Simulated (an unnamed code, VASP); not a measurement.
One calculation of SiW3, two programs

INCAR

```
PREC = Accurate
ENCUT = 520
EDIFF = 1E-6
ISMEAR = 0
SIGMA = 0.15
LREAL = False
LASPH = True
NELM = 100
ALGO = Fast
ISIF = 2
LWAVE = False
LCHARG = False
GGA = PE
NBANDS = 31
```

File KPOINTS:

```
regular mesh
0
Gamma
  14 14 14
```

POSCAR

```
SiW3
1.0
   -2.7339545003      2.7339545003      2.7339545003
    2.7339545003     -2.7339545003      2.7339545003
    2.7339545003      2.7339545003     -2.7339545003
Si W
1 3
Direct
    0.0000000000      0.0000000000      0.0000000000
    0.5000000000      0.5000000000      0.0000000000
    0.5000000000      0.0000000000      0.5000000000
    0.0000000000      0.5000000000      0.5000000000
```

Input for the unnamed code:

```yaml
crystal:
  lattice:
    - [-2.7339545003, 2.7339545003, 2.7339545003]
    - [2.7339545003, -2.7339545003, 2.7339545003]
    - [2.7339545003, 2.7339545003, -2.7339545003]
  atoms:
    - { symbol: Si, position: [0.0, 0.0, 0.0] }
    - { symbol: W, position: [0.5, 0.5, 0.0] }
    - { symbol: W, position: [0.5, 0.0, 0.5] }
    - { symbol: W, position: [0.0, 0.5, 0.5] }
basis:
  ecutwfc: 420
kpoints:
  mp_grid: { grid: [14, 14, 14] }
hamiltonian:
  xc: pbe
scf:
  occupations: { method: gaussian, width: 0.15 }
output:
  forces: true
  stress: true
  eigenvalues: true
  write_density: true
  write_potential: true
  elf: true
  volumetric_format: npy
```

Change from the starting cell: strain +0.050 along x and y, +0.050 along z, atoms carried along.

Alike in both runs: task single point; functional PBE; k mesh 14 × 14 × 14; occupations gaussian, width 0.15 eV; no spin polarisation.

|  | VASP | unnamed code |
| --- | --- | --- |
| version | VASP 6.6.1 | unnamed code |
| potentials or method | VASP PAW PBE potentials, release 64 (Si, W_sv) | scalar-relativistic, plane waves, PAW |
| plane-wave cutoff (eV) | 520 | 420 |
| valence electrons in the cell | 46 | 46 |

|  | VASP | unnamed code | unnamed code less VASP |
| --- | --- | --- | --- |
| gap on the k mesh at the Fermi level (eV) | none | none | - |
| pressure (GPa) | -20.1 | -20.2 | -0.10 |

A gap of «none» marks a metal or a gap that the smearing closes.

Spin-orbit coupling is off throughout.

Cost of the runs:

|  | unnamed code | VASP |
| --- | --- | --- |
| wall time | 6 s | not given |
| run on | 2 threads | 1 core |
| processor | Arm Neoverse V2 | Intel Xeon 6975P-C (Granite Rapids) |
| launch command | `dft run input.yaml --threads 2 --pin off --max-ram 5120MiB --backend cpu --events-out ev --progress --plain --runs-dir out` | `mpirun -np 1 vasp_std > vasp.out` |

Each time is that of a single run on a shared host, so it is rough. A run may also have computed things that aren't shown. The unnamed code was a development build.
